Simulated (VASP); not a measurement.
# C (P6_3/mmc) in VASP: single point with PBEsol

Aim: the single point of C with PBEsol.

Program: VASP 6.6.1. These are calculated values, not measurements. Logs are shortened: lines on timing, memory, paths and dates and some standing lists are left out, and cuts for length are marked.

**1. The cell of the first run**

The structure is hexagonal, space group P6_3/mmc (No. 194). Conventional cell: a = 2.461 Å, b = 2.461 Å, c = 4.163 Å, α = 90.00°, β = 90.00°, γ = 120.00°. Within 2.0 Å of C (site symmetry 3m) lie 4 C at 1.51 to 1.56 Å.

**2. Single point, PBEsol, non-collinear spin, zero start, spin-orbit coupling**

Contents of INCAR:

```
SYSTEM = C
PREC = Accurate ; ENCUT = 600
EDIFF = 1E-6 ; ISMEAR = 0
SIGMA = 0.01 ; LREAL = .FALSE.
LASPH = .TRUE. ; NELM = 200
ALGO = Normal ; ISIF = 2
LWAVE = .FALSE. ; LCHARG = .FALSE.
MAGMOM = 0 0 0 0 0 0 0 0 0 0 0 0 ; LORBIT = 11
LSORBIT = .TRUE. ; GGA_COMPAT = .FALSE.
LORBMOM = .TRUE. ; GGA = PS
NBANDS = 30
```

Contents of KPOINTS:

```
Automatic mesh
0
G
  9 9 6
  0 0 0
```

Contents of POSCAR:

```
C
1.0
    2.4613721845      0.0000000000      0.0000000000
   -1.2306860922      2.1316108399      0.0000000000
    0.0000000000      0.0000000000      4.1628418349
C
4
Direct
    0.3333333333      0.6666666667      0.0000602341
    0.6666666667      0.3333333333      0.5000602341
    0.3333333333      0.6666666667      0.3739397659
    0.6666666667      0.3333333333      0.8739397659
```

Potentials or basis: VASP PAW PBE potentials, release 64 (C).

On the command line:

```sh
cat potpaw_PBE.64/C/POTCAR > POTCAR
mpirun -np 1 vasp_ncl > vasp.out
```

OUTCAR:

```text
SYSTEM = C
   PREC = Accurate
   ENCUT = 600
   EDIFF = 1E-6
   ISMEAR = 0
   LREAL = .FALSE.
   LASPH = .TRUE.
   NELM = 200
   ISIF = 2
   LORBIT = 11
   LSORBIT = .TRUE.
   GGA = PS

 ion  position               nearest neighbor table
   1  0.333  0.667  0.000-   4 1.51   4 1.51   4 1.51   3 1.56
   2  0.667  0.333  0.500-   3 1.51   3 1.51   3 1.51   4 1.56
   3  0.333  0.667  0.374-   2 1.51   2 1.51   2 1.51   1 1.56
   4  0.667  0.333  0.874-   1 1.51   1 1.51   1 1.51   2 1.56

  LATTYP: Found a hexagonal cell.
 ALAT       =     2.4613721845
 C/A-ratio  =     1.6912687407

  Lattice vectors:

 A1 = (   2.4613721845,   0.0000000000,   0.0000000000)
 A2 = (  -1.2306860922,   2.1316108399,   0.0000000000)
 A3 = (   0.0000000000,   0.0000000000,   4.1628418349)

Analysis of symmetry for initial positions (statically):
=====================================================================
 Subroutine PRICEL returns:
 Original cell was already a primitive cell.

 Routine SETGRP: Setting up the symmetry group for a
 hexagonal supercell.

 Subroutine GETGRP returns: Found 24 space group operations
 (whereof  6 operations were pure point group operations)
 out of a pool of 24 trial point group operations.

The static configuration has the point symmetry C_3v.
 The point group associated with its full space group is D_6h.

Analysis of symmetry for dynamics (positions and initial velocities):
=====================================================================
 Subroutine PRICEL returns:
 Original cell was already a primitive cell.

 Routine SETGRP: Setting up the symmetry group for a
 hexagonal supercell.

 Subroutine GETGRP returns: Found 24 space group operations
 (whereof  6 operations were pure point group operations)
 out of a pool of 24 trial point group operations.

The dynamic configuration has the point symmetry C_3v.
 The point group associated with its full space group is D_6h.

Analysis of structural, dynamic, and magnetic symmetry:
=====================================================================
 Subroutine PRICEL returns:
 Original cell was already a primitive cell.

 Routine SETGRP: Setting up the symmetry group for a
 hexagonal supercell.

 Subroutine GETGRP returns: Found 24 space group operations
 (whereof  6 operations were pure point group operations)
 out of a pool of 24 trial point group operations.

The overall configuration has the point symmetry C_3v.
 The point group associated with its full space group is D_6h.

 Subroutine INISYM returns: Found 24 space group operations
 (whereof  6 operations are pure point group operations),
 and found     1 'primitive' translations

----------------------------------------------------------------------------------------

                                     Primitive cell

  volume of cell :      21.8411

  direct lattice vectors                    reciprocal lattice vectors
     2.461372185  0.000000000  0.000000000     0.406277444  0.234564392  0.000000000
    -1.230686092  2.131610840  0.000000000     0.000000000  0.469128783  0.000000000
     0.000000000  0.000000000  4.162841835     0.000000000  0.000000000  0.240220513

  length of vectors
     2.461372185  2.461372184  4.162841835     0.469128783  0.469128783  0.240220513

  position of ions in fractional coordinates (direct lattice)
     0.333333333  0.666666667  0.000060234
     0.666666667  0.333333333  0.500060234
     0.333333333  0.666666667  0.373939766
     0.666666667  0.333333333  0.873939766

  ion indices of the primitive-cell ions
   primitive index   ion index
                 1           1
                 2           2
                 3           3
                 4           4

----------------------------------------------------------------------------------------

 KPOINTS: Automatic mesh

Automatic generation of k-mesh.
[... 109 lines left out ...]

 number of electron      16.0000000 magnetization      -0.0000000      0.0000000     -0.0000000

 Free energy of the ion-electron system (eV)
  ---------------------------------------------------
  ext. energy  EPLUGINS =         0.00000000
  ---------------------------------------------------
  free energy    TOTEN  =       -38.36435708 eV

  energy without entropy =      -38.36435708  energy(sigma->0) =      -38.36435708

 E-fermi :  10.7683     XC(G=0): -13.6167

 val. band max:       10.5925060180   @ k =   0.0000   0.0000   0.0000
 cond. band min:      13.4618178883   @ k =   0.3333   0.3333   0.0000
 fundamental gap:      2.8693118704
 Fermi energy:        10.7682861744

 k-point     1 :       0.0000    0.0000    0.0000
  band No.  band energies     occupation
      1     -11.7974      1.00000
      2     -11.7974      1.00000
      3      -6.1806      1.00000
      4      -6.1806      1.00000
      5      -3.6665      1.00000
      6      -3.6665      1.00000
[... 733 lines left out ...]
     27      24.8501      0.00000
     28      24.8501      0.00000

 [... further k-points ...]

 [bands above 28 left out]

------------------------ aborting loop because EDIFF is reached ----------------------------------------

  FORCE on cell =-STRESS in cart. coord.  units (eV):
  Direction    XX          YY          ZZ          XY          YZ          ZX
  --------------------------------------------------------------------------------------
  -------------------------------------------------------------------------------------
  Total        2.9772810      2.9772810      0.0490808      0.0000000      0.0000000     -0.0000000
  in kB      218.4013375    218.4013375      3.6003671      0.0000000      0.0000000     -0.0000000
  external PRESSURE =     146.8010140 kB  Pullay stress =       0.0000000 kB

 VOLUME and BASIS-vectors are now :
 -----------------------------------------------------------------------------
  energy-cutoff  :      600.00
  volume of cell :       21.84
      direct lattice vectors                 reciprocal lattice vectors
     2.461372185  0.000000000  0.000000000     0.406277444  0.234564392  0.000000000
    -1.230686092  2.131610840  0.000000000     0.000000000  0.469128783  0.000000000
     0.000000000  0.000000000  4.162841835     0.000000000  0.000000000  0.240220513

 POSITION                                       TOTAL-FORCE (eV/Angst)
 -----------------------------------------------------------------------------------
     -0.00000      1.42107      0.00025        -0.000000      0.000000      0.010376
      1.23069      0.71054      2.08167         0.000000     -0.000000      0.010376
     -0.00000      1.42107      1.55665        -0.000000      0.000000     -0.010376
      1.23069      0.71054      3.63807         0.000000     -0.000000     -0.010376
 -----------------------------------------------------------------------------------
    total drift:                               -0.000000      0.000000     -0.000005

  FREE ENERGIE OF THE ION-ELECTRON SYSTEM (eV)
  ---------------------------------------------------
  free  energy   TOTEN  =       -38.3643570809 eV

  energy  without entropy=      -38.3643570809  energy(sigma->0) =      -38.36435708

 orbital moment (x)

 # of ion     p       tot
 --------------------------------
  1         0.000   0.000
  2        -0.000  -0.000
  3         0.000   0.000
  4        -0.000  -0.000
 --------------------------------
            0.000   0.000

 orbital moment (y)

 # of ion     p       tot
 --------------------------------
  1        -0.000  -0.000
  2         0.000   0.000
  3        -0.000  -0.000
  4        -0.000  -0.000
 --------------------------------
           -0.000  -0.000

 orbital moment (z)

 # of ion     p       tot
 --------------------------------
  1        -0.000  -0.000
  2         0.000   0.000
  3         0.000   0.000
  4        -0.000  -0.000
 --------------------------------
           -0.000  -0.000

 Spin-Orbit-Coupling matrix elements

 Ion:    1  E_soc:     -0.0000135
 l=   1
     0.0000000    -0.0000023    -0.0000022
    -0.0000023     0.0000000    -0.0000023
    -0.0000022    -0.0000023     0.0000000
 l=   2
     0.0000000     0.0000000     0.0000000     0.0000000     0.0000000
     0.0000000     0.0000000     0.0000000     0.0000000     0.0000000
     0.0000000     0.0000000     0.0000000     0.0000000     0.0000000
     0.0000000     0.0000000     0.0000000     0.0000000     0.0000000
     0.0000000     0.0000000     0.0000000     0.0000000     0.0000000
 l=   3
     0.0000000     0.0000000     0.0000000     0.0000000     0.0000000     0.0000000     0.0000000
     0.0000000     0.0000000     0.0000000     0.0000000     0.0000000     0.0000000     0.0000000
     0.0000000     0.0000000     0.0000000     0.0000000     0.0000000     0.0000000     0.0000000
     0.0000000     0.0000000     0.0000000     0.0000000     0.0000000     0.0000000     0.0000000
[... 49 lines left out ...]
 l=   2
     0.0000000     0.0000000     0.0000000     0.0000000     0.0000000
     0.0000000     0.0000000     0.0000000     0.0000000     0.0000000
     0.0000000     0.0000000     0.0000000     0.0000000     0.0000000
     0.0000000     0.0000000     0.0000000     0.0000000     0.0000000
     0.0000000     0.0000000     0.0000000     0.0000000     0.0000000
 l=   3
     0.0000000     0.0000000     0.0000000     0.0000000     0.0000000     0.0000000     0.0000000
     0.0000000     0.0000000     0.0000000     0.0000000     0.0000000     0.0000000     0.0000000
     0.0000000     0.0000000     0.0000000     0.0000000     0.0000000     0.0000000     0.0000000
     0.0000000     0.0000000     0.0000000     0.0000000     0.0000000     0.0000000     0.0000000
     0.0000000     0.0000000     0.0000000     0.0000000     0.0000000     0.0000000     0.0000000
     0.0000000     0.0000000     0.0000000     0.0000000     0.0000000     0.0000000     0.0000000
     0.0000000     0.0000000     0.0000000     0.0000000     0.0000000     0.0000000     0.0000000

 total charge

# of ion       s       p       d       tot
------------------------------------------
    1        0.830   1.782   0.000   2.613
    2        0.830   1.782   0.000   2.613
    3        0.830   1.782   0.000   2.613
    4        0.830   1.782   0.000   2.613
--------------------------------------------------
tot          3.322   7.130   0.000  10.451

 magnetization (x)

# of ion       s       p       d       tot
------------------------------------------
    1       -0.000   0.000   0.000   0.000
    2        0.000   0.000   0.000   0.000
    3       -0.000  -0.000   0.000  -0.000
    4       -0.000   0.000   0.000   0.000
--------------------------------------------------
tot         -0.000   0.000   0.000   0.000

 magnetization (y)

# of ion       s       p       d       tot
------------------------------------------
    1        0.000  -0.000   0.000   0.000
    2        0.000   0.000   0.000   0.000
    3        0.000   0.000   0.000   0.000
    4        0.000  -0.000   0.000  -0.000
--------------------------------------------------
tot          0.000  -0.000   0.000   0.000

 magnetization (z)

# of ion       s       p       d       tot
------------------------------------------
    1       -0.000  -0.000   0.000  -0.000
    2       -0.000   0.000   0.000  -0.000
    3        0.000   0.000   0.000   0.000
    4       -0.000   0.000   0.000   0.000
--------------------------------------------------
tot         -0.000   0.000   0.000  -0.000
```

Run time: 1.7 min. Hardware: 1 thread of Intel Xeon 8259CL, shared host; peak memory 0.22 GiB.

Results:

* Free energy: -38.3644 eV
* Pressure: 14.7 GPa
* Largest force: 0.010 eV/Å
* Net moment: 0.00 μB per cell
* Valence electrons inside the program's atomic spheres: C 2.61

Forces on the atoms (eV/Å):
```
C    0.000  0.000  0.010
C    0.000  0.000  0.010
C    0.000  0.000 -0.010
C    0.000  0.000 -0.010
```

Stress tensor (GPa, compression positive):
```
21.84  0.00  0.00
 0.00 21.84  0.00
 0.00  0.00  0.36
```

Moments on the atoms (μB; x, y, z):
```
C   0.00 0.00 0.00
C   0.00 0.00 0.00
C   0.00 0.00 0.00
C   0.00 0.00 0.00
```

Caveat: the stress differs along the axes, from 0 to 22 GPa; the PAW data sets were made with another functional, which shifts forces and pressure a little.
